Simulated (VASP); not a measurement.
Here is a VASP 6.6.1 calculation.

File INCAR:

```
PREC = Accurate
ENCUT = 520
EDIFF = 1E-6
ISMEAR = 0
SIGMA = 0.1
LREAL = F
LASPH = T
NELM = 100
ALGO = Normal
ISIF = 2
LWAVE = F
LCHARG = F
GGA = PE
NBANDS = 10
```

Contents of KPOINTS:

```
Automatic mesh
0
Gamma
  33 33 10
```

Contents of POSCAR:

```
BeB
1.0
    1.9613885433      0.0000000000      0.0000000000
   -0.9806942717      1.6986123051      0.0000000000
    0.0000000000      0.0000000000      5.0694929110
Be B
1 1
Direct
    0.0000000000      0.0000000000      0.5000000000
    0.0000000000      0.0000000000      0.0000000000
```

Potentials or basis: VASP PAW PBE potentials, release 64 (Be, B).

Launch:

```sh
$ cat potpaw_PBE.64/Be/POTCAR potpaw_PBE.64/B/POTCAR > POTCAR
$ mpirun -np 1 vasp_std > vasp.out
```

Estimate the band gap on the k mesh.

zero (an odd number of electrons rules out a gap without spin polarisation).

What does it give for the pressure?

0.0 GPa.

Caveat: an odd number of electrons without spin polarisation forces a metal; a magnetic or distorted state may lie lower.

Run time: the PBE single point behind this (2 atoms in its input) needed 56 s of wall time on one MPI rank of Intel Xeon Platinum 8259CL (Skylake/Cascade Lake). The host was shared with other jobs, which can slow a run.
